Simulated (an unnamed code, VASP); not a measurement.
# Sr in VASP and in the unnamed code

```
Sr
1.0
    -3.66180    3.66303    1.97139
     3.66303   -3.66180    1.97139
     3.66257    3.66257   -1.96914
Sr
2
Direct
  0.00007 0.99993 0.00000
  0.74993 0.25007 0.50000
```

Alike in both runs: task single point; functional RPBE; k mesh 14 × 14 × 10; occupations fermi-dirac, width 0.1 eV; no spin polarisation.

|  | VASP | unnamed code |
| --- | --- | --- |
| version | VASP 6.6.1 | unnamed code |
| potentials or method | VASP PAW PBE potentials, release 64 (Sr_sv) | plane waves (420 eV) with PAW, scalar-relativistic |
| plane-wave cutoff (eV) | 520 | 420 |
| valence electrons in the cell | 20 | 20 |

|  | VASP | unnamed code | unnamed code less VASP |
| --- | --- | --- | --- |
| pressure (GPa) | 1.2 | 1.2 | 0.00 |
| traceless stress, the component that is largest in VASP (GPa) | 0.10 | 0.10 | 0.000 |

VASP's potentials were made for PBE, not for RPBE.
